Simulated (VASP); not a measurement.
# Ga16HN16 (a cell with a defect) in VASP: single point with PBE

Aim: the single point of Ga16HN16 (a cell with a defect) with PBE.

Program: VASP 6.6.1. These are calculated values, not measurements. Logs are shortened: lines on timing, memory, paths and dates and some standing lists are left out, and cuts for length are marked.

## Step 1: The cell of the first run

The cell holds a defect, 33 atoms: a = 6.437 Å, b = 6.437 Å, c = 10.487 Å, α = 90.00°, β = 90.00°, γ = 120.00°.

## Step 2: Single point, PBE

INCAR

```
SYSTEM = Ga16HN16
ALGO = Normal
EDIFF = 1E-6
ENCUT = 520
GGA = PE
GGA_COMPAT = .False.
ISIF = 2
ISMEAR = -1
LASPH = .True.
LCHARG = .True.
LELF = .True.
LREAL = Auto
LVHAR = .True.
LWAVE = .False.
NBANDS = 166
NELECT = 290.0
NELM = 120
PREC = Accurate
SIGMA = 0.01
```

KPOINTS

```
Automatic mesh
0
Gamma
  2 2 2
  0.5 0.5 0.5
```

POSCAR

```
Ga16HN16
1.0
    6.4372426900      0.0000000000      0.0000000000
   -3.2186213500      5.5748157000      0.0000000000
    0.0000000000      0.0000000000     10.4870679900
Ga N H
16 16 1
Direct
    0.3303373500      0.1632242400      0.2509712900
    0.1657831800      0.3342957300      0.5025559500
    0.3364654500      0.1646478800      0.7547370800
    0.1498779500      0.3103877800      0.9935794100
    0.3363396100      0.6639678400      0.2457455500
    0.1669044700      0.8330239000      0.5023266600
    0.3363031200      0.6639360200      0.7549721400
    0.1675995300      0.8319676900      0.9964582600
    0.8345414500      0.1652971200      0.2506947100
    0.6651226900      0.3346401200      0.5001627400
    0.8320644900      0.1678737300      0.7550617700
    0.6598369800      0.3392356800      1.0097291100
    0.8368114500      0.6693499100      0.2510041000
    0.6658729400      0.8342641300      0.5026042500
    0.8350501700      0.6628296600      0.7547841200
    0.6913030400      0.8504151600      0.9935060300
    0.3307713000      0.1658122700      0.4401990700
    0.1649975900      0.3295044100      0.1878599800
    0.3541205600      0.1682362000      0.9409780800
    0.1672178500      0.3312507900      0.6905674700
    0.3337762400      0.6665507900      0.4380901200
    0.1684075300      0.8317811900      0.1892368400
    0.3401533600      0.6612593500      0.9416867200
    0.1688322700      0.8309841100      0.6902191900
    0.8330381800      0.1670743100      0.4401300600
    0.6658898200      0.3339910500      0.1969731800
    0.8114485500      0.1898992400      0.9386271100
    0.6664186300      0.3329416800      0.6861988500
    0.8342944900      0.6692011300      0.4402069400
    0.6709585700      0.8348997400      0.1878359200
    0.8319766700      0.6444677400      0.9407691000
    0.6689877600      0.8329915500      0.6905691400
   -0.0117323900      0.0098229300     -0.0627286000
```

Potentials or basis: VASP PAW PBE potentials, release 64 (Ga_d, N, H).

Started as:

```console
$ cat potpaw_PBE.64/Ga_d/POTCAR potpaw_PBE.64/N/POTCAR potpaw_PBE.64/H/POTCAR > POTCAR
$ mpirun -np 1 vasp_std > vasp.out
```

OUTCAR:

```text
SYSTEM = Ga16HN16
   EDIFF = 1E-6
   ENCUT = 520
   GGA = PE
   ISIF = 2
   ISMEAR = -1
   LASPH = .True.
   LREAL = Auto
   NELECT = 290.0
   NELM = 120
   PREC = Accurate

 ion  position               nearest neighbor table
   1  0.330  0.163  0.251-  26 1.95  22 1.96  18 1.96  17 1.98
   2  0.166  0.334  0.503-  25 1.97  17 1.97  21 1.97  20 1.97
   3  0.336  0.165  0.755-  19 1.96  28 1.97  24 1.98  20 1.99
   4  0.150  0.310  0.994-  33 1.78  27 2.00  19 2.02  23 2.03  18 2.04
   5  0.336  0.664  0.246-  18 1.96  30 1.96  22 1.96  21 2.02
   6  0.167  0.833  0.502-  29 1.97  17 1.97  24 1.97  21 1.98
   7  0.336  0.664  0.755-  23 1.96  32 1.97  20 1.97  24 1.98
   8  0.168  0.832  0.996-  31 1.96  19 1.97  23 2.00  22 2.02
   9  0.835  0.165  0.251-  30 1.96  18 1.96  26 1.96  25 1.99
  10  0.665  0.335  0.500-  28 1.95  17 1.97  29 1.97  25 1.97
  11  0.832  0.168  0.755-  27 1.94  28 1.98  32 1.99  20 1.99
  12  0.660  0.339  0.010-  27 1.84  31 1.85  19 1.85  26 1.96
  13  0.837  0.669  0.251-  26 1.95  22 1.96  30 1.96  29 1.98
  14  0.666  0.834  0.503-  25 1.97  29 1.97  21 1.97  32 1.97
  15  0.835  0.663  0.755-  31 1.95  28 1.97  24 1.98  32 1.99
  16  0.691  0.850  0.994-  33 1.76  27 2.00  31 2.02  23 2.03  30 2.04
  17  0.331  0.166  0.440-   6 1.97  10 1.97   2 1.97   1 1.98
  18  0.165  0.330  0.188-   9 1.96   5 1.96   1 1.96   4 2.04
  19  0.354  0.168  0.941-  12 1.85   3 1.96   8 1.97   4 2.02
  20  0.167  0.331  0.691-   2 1.97   7 1.97  11 1.99   3 1.99
  21  0.334  0.667  0.438-  14 1.97   2 1.97   6 1.98   5 2.02
  22  0.168  0.832  0.189-   1 1.96  13 1.96   5 1.96   8 2.02
[... 8 lines left out ...]
  31  0.832  0.644  0.941-  12 1.85  15 1.95   8 1.96  16 2.02
  32  0.669  0.833  0.691-  14 1.97   7 1.97  11 1.99  15 1.99
  33  0.988  0.010  0.937-  16 1.76   4 1.78

  LATTYP: Found a hexagonal cell.
 ALAT       =     6.4372426900
 C/A-ratio  =     1.6291242221

  Lattice vectors:

 A1 = (   6.4372426900,   0.0000000000,   0.0000000000)
 A2 = (  -3.2186213500,   5.5748157000,   0.0000000000)
 A3 = (   0.0000000000,   0.0000000000,  10.4870679900)

Analysis of symmetry for initial positions (statically):
=====================================================================
 Subroutine PRICEL returns:
 Original cell was already a primitive cell.

 Routine SETGRP: Setting up the symmetry group for a
 hexagonal supercell.

 Subroutine GETGRP returns: Found  1 space group operations
 (whereof  1 operations were pure point group operations)
 out of a pool of 24 trial point group operations.

The static configuration has the point symmetry C_1 .

Analysis of symmetry for dynamics (positions and initial velocities):
=====================================================================
 Subroutine PRICEL returns:
 Original cell was already a primitive cell.

 Routine SETGRP: Setting up the symmetry group for a
 hexagonal supercell.

 Subroutine GETGRP returns: Found  1 space group operations
 (whereof  1 operations were pure point group operations)
 out of a pool of 24 trial point group operations.

The dynamic configuration has the point symmetry C_1 .

 Subroutine INISYM returns: Found  1 space group operations
 (whereof  1 operations are pure point group operations),
 and found     1 'primitive' translations

----------------------------------------------------------------------------------------

                                     Primitive cell

  volume of cell :     376.3436

  direct lattice vectors                    reciprocal lattice vectors
     6.437242690  0.000000000  0.000000000     0.155346015  0.089689064  0.000000000
    -3.218621350  5.574815700  0.000000000     0.000000000  0.179378127  0.000000000
     0.000000000  0.000000000 10.487067990     0.000000000  0.000000000  0.095355537

  length of vectors
     6.437242690  6.437242693 10.487067990     0.179378127  0.179378127  0.095355537

  position of ions in fractional coordinates (direct lattice)
     0.330337350  0.163224240  0.250971290
     0.165783180  0.334295730  0.502555950
     0.336465450  0.164647880  0.754737080
     0.149877950  0.310387780  0.993579410
     0.336339610  0.663967840  0.245745550
     0.166904470  0.833023900  0.502326660
[... 25 lines left out ...]
     0.668987760  0.832991550  0.690569140
     0.988267610  0.009822930  0.937271400

  ion indices of the primitive-cell ions
   primitive index   ion index
                 1           1
                 2           2
                 3           3
                 4           4
                 5           5
                 6           6
[... 25 lines left out ...]
                32          32
                33          33

----------------------------------------------------------------------------------------

 KPOINTS: Automatic mesh

Automatic generation of k-mesh.
 Grid dimensions read from file:
 generate k-points for:    2    2    2

 Generating k-lattice:

  Cartesian coordinates                     Fractional coordinates (reciprocal lattice)
     0.077673008  0.044844532  0.000000000     0.500000000 -0.000000000  0.000000000
     0.000000000  0.089689064  0.000000000     0.000000000  0.500000000  0.000000000
     0.000000000  0.000000000  0.047677769     0.000000000  0.000000000  0.500000000

  Length of vectors
     0.089689064  0.089689064  0.047677769

  Shift w.r.t. Gamma in fractional coordinates (k-lattice)
     0.500000000  0.500000000  0.500000000

 Subroutine IBZKPT returns following result:
 ===========================================

 Found     12 irreducible k-points:

 Following reciprocal coordinates:
            Coordinates               Weight
  0.250000  0.250000  0.250000      2.000000
 -0.250000  0.500000  0.250000      2.000000
  0.500000  0.250000  0.250000      2.000000
 -0.250000 -0.250000  0.250000      2.000000
  0.250000  0.500000  0.250000      2.000000
  0.500000 -0.250000  0.250000      2.000000
 -0.250000  0.250000  0.250000      2.000000
 -0.250000  0.000000  0.250000      2.000000
  0.000000 -0.250000  0.250000      2.000000
  0.250000 -0.250000  0.250000      2.000000
  0.250000  0.000000  0.250000      2.000000
  0.000000  0.250000  0.250000      2.000000
   k-points           NKPTS =     12   k-points in BZ     NKDIM =     12   number of bands    NBANDS=    166
   number of dos      NEDOS =    301   number of ions     NIONS =     33
   total plane-waves  NPLWV = 184320
   dimension x,y,z NGX =    48 NGY =   48 NGZ =   80
   dimension x,y,z NGXF=    96 NGYF=   96 NGZF=  160
   ions per type =              16  16   1
   NGX,Y,Z   is equivalent  to a cutoff of  12.40, 12.40, 12.68 a.u.
   NGXF,Y,Z  is equivalent  to a cutoff of  24.79, 24.79, 25.36 a.u.
 SYSTEM =  Ga16HN16
   PREC   = accura    normal or accurate (medium, high low for compatibility)
   ISTART =      0    job   : 0-new  1-cont  2-samecut
   ICHARG =      2    charge: 1-file 2-atom 10-const
   ISPIN  =      1    spin polarized calculation?
   LNONCOLLINEAR =      F non collinear calculations
   LSORBIT =      F    spin-orbit coupling
   LASPH  =      T    aspherical Exc in radial PAW
   ENCUT  =  520.0 eV  38.22 Ry    6.18 a.u.  11.97 11.97 19.50*2*pi/ulx,y,z
   NELM   =    120;   NELMIN=  2; NELMDL= -5     # of ELM steps
   EDIFF  = 0.1E-05   stopping-criterion for ELM
   LREAL  =      T    real-space projection
   EDIFFG = 0.1E-04   stopping-criterion for IOM
   NSW    =      0    number of steps for IOM
   IBRION =     -1    ionic relax: 0-MD 1-quasi-New 2-CG
   NFREE  =      0    steps in history (QN), initial steepest desc. (CG)
   ISIF   =      2    stress and relaxation
   ISYM   =      2    0-nonsym 1-usesym 2-fastsym
   POTIM  = 0.5000    time-step for ionic-motion
   TEBEG  =    0.0;   TEEND  =   0.0 temperature during run
   PSTRESS=    0.0 pullay stress
   NELECT =     290.0000    total number of electrons
   NUPDOWN=      -1.0000    fix difference up-down
   EMIN   =  10.00;   EMAX   =-10.00  energy-range for DOS
   EFERMI =   0.00;   METHOD = LEGACY
   ISMEAR =    -1;   SIGMA  =   0.01  broadening in eV -4-tet -1-fermi 0-gaus
   EFERMI_NEDOS =   21; number of points for ismear=-14 and -15
   IALGO  =     38    algorithm
   IMIX   =      4    mixing-type and parameters
     AMIX     =   0.40;   BMIX     =  1.00
     AMIX_MAG =   1.60;   BMIX_MAG =  1.00
  volume/ion in A,a.u.               =      11.40        76.96
  Fermi-wavevector in a.u.,A,eV,Ry     =   1.500880  2.836252 30.649043  2.252641
  Thomas-Fermi vector in A             =   2.612323
   LORBIT       =      0    0 simple, 1 ext, 2 COOP (PROOUT), +10 PAW based schemes
   GGA     = PE    functional components
   LHFCALC =     F    Hartree Fock is set to
   AEXX    =    0.0000 exact exchange contribution
   IVDW    =     0    specifies the selected vdW correction
   LEPSILON=     F    determine dielectric tensor
   LRPA    =     F    only Hartree local field effects (RPA)
 non-spin polarized calculation
  energy-cutoff  :      520.00
  volume of cell :      376.34
 maximum number of plane-waves:     10144
   NGX = 23   NGY = 23   NGZ = 39

 number of electron     290.0000006 magnetization

 Free energy of the ion-electron system (eV)
  ---------------------------------------------------
  ext. energy  EPLUGINS =         0.00000000
  ---------------------------------------------------
  free energy    TOTEN  =      -187.13783715 eV

  energy without entropy =     -187.13783715  energy(sigma->0) =     -187.13783715

 E-fermi :   7.8896     XC(G=0): -11.5973

 val. band max:        7.6727052677   @ k =  -0.2500   0.5000   0.2500
 cond. band min:       8.1070277719   @ k =  -0.2500   0.0000   0.2500
 fundamental gap:      0.4343225041
 Fermi energy:         7.8896444305

 k-point     1 :       0.2500    0.2500    0.2500
  band No.  band energies     occupation
      1     -10.3762      2.00000
      2     -10.1472      2.00000
      3     -10.1159      2.00000
      4     -10.0952      2.00000
      5      -9.9846      2.00000
      6      -9.9602      2.00000
[... 149 lines left out ...]
    156      10.9921      0.00000
    157      11.0731      0.00000
[... 1758 lines left out ...]
    156      10.2533      0.00000
    157      10.4980      0.00000
 [bands above 157 left out]

------------------------ aborting loop because EDIFF is reached ----------------------------------------

  FORCE on cell =-STRESS in cart. coord.  units (eV):
  Direction    XX          YY          ZZ          XY          YZ          ZX
  --------------------------------------------------------------------------------------
  -------------------------------------------------------------------------------------
  Total       22.4710803     20.6535021      9.4663520     -1.8729965      0.0783069     -0.0771368
  in kB       95.6643340     87.9265036     40.3003437     -7.9737583      0.3333698     -0.3283882
  external PRESSURE =      74.6303938 kB  Pullay stress =       0.0000000 kB

 VOLUME and BASIS-vectors are now :
 -----------------------------------------------------------------------------
  energy-cutoff  :      520.00
  volume of cell :      376.34
      direct lattice vectors                 reciprocal lattice vectors
     6.437242690  0.000000000  0.000000000     0.155346015  0.089689064  0.000000000
    -3.218621350  5.574815700  0.000000000     0.000000000  0.179378127  0.000000000
     0.000000000  0.000000000 10.487067990     0.000000000  0.000000000  0.095355537

 POSITION                                       TOTAL-FORCE (eV/Angst)
 -----------------------------------------------------------------------------------
      1.60110      0.90995      2.63195        -0.038675      0.053807      0.067216
     -0.00878      1.86364      5.27034         0.053396     -0.040413      0.055457
      1.63597      0.91788      7.91498        -0.022014      0.037738      0.069660
     -0.03422      1.73035     10.41973         0.168238      0.102524      0.152732
      0.02804      3.70150      2.57715        -0.063051      0.040494      0.084484
     -1.60678      4.64395      5.26793         0.051467     -0.022072      0.051520
[... 25 lines left out ...]
      1.62535      4.64377      7.24205         0.012695     -0.025431     -0.014733
      6.33010      0.05476      9.82923         0.409606     -0.198453     -0.007881
 -----------------------------------------------------------------------------------
    total drift:                               -0.009913      0.007461     -0.000932

  FREE ENERGIE OF THE ION-ELECTRON SYSTEM (eV)
  ---------------------------------------------------
  free  energy   TOTEN  =      -187.1378371511 eV

  energy  without entropy=     -187.1378371511  energy(sigma->0) =     -187.13783715
```

It took 57 min on 1 thread of AMD EPYC 7R13, shared host; peak memory 0.71 GiB.

Results:

| Item | Value |
| --- | --- |
| Free energy | -187.1378 eV |
| Largest force | 0.455 eV/Å |

Forces on the atoms (eV/Å):
```
Ga  -0.039  0.054  0.067
Ga   0.053 -0.040  0.055
Ga  -0.022  0.038  0.070
Ga   0.168  0.103  0.153
Ga  -0.063  0.040  0.084
Ga   0.051 -0.022  0.052
Ga  -0.060  0.037  0.011
Ga  -0.058  0.051  0.075
Ga  -0.057  0.037  0.075
Ga   0.064 -0.030  0.077
Ga  -0.080  0.056  0.012
Ga   0.102 -0.050  0.038
Ga  -0.058  0.018  0.067
Ga   0.065 -0.019  0.052
Ga  -0.046  0.014  0.056
Ga  -0.044 -0.187  0.154
N   -0.016 -0.004 -0.074
N    0.030 -0.016 -0.098
N   -0.293  0.194 -0.148
N    0.004  0.000 -0.020
N    0.004 -0.009 -0.078
N    0.018 -0.020 -0.114
N   -0.028  0.006 -0.054
N    0.031 -0.022 -0.032
N   -0.002 -0.003 -0.054
N    0.014 -0.020  0.026
N    0.188 -0.143 -0.010
N   -0.011  0.013 -0.118
N   -0.011  0.003 -0.068
N    0.011 -0.013 -0.100
N   -0.341  0.159 -0.133
N    0.013 -0.025 -0.015
H    0.410 -0.198 -0.008
```

Caveat: the k points lie up to 0.56 Å⁻¹ apart; the cell carries a net charge on a neutralising background, which shifts energy and pressure; the cell is charged against a uniform background, so pressure and absolute levels hang on convention.
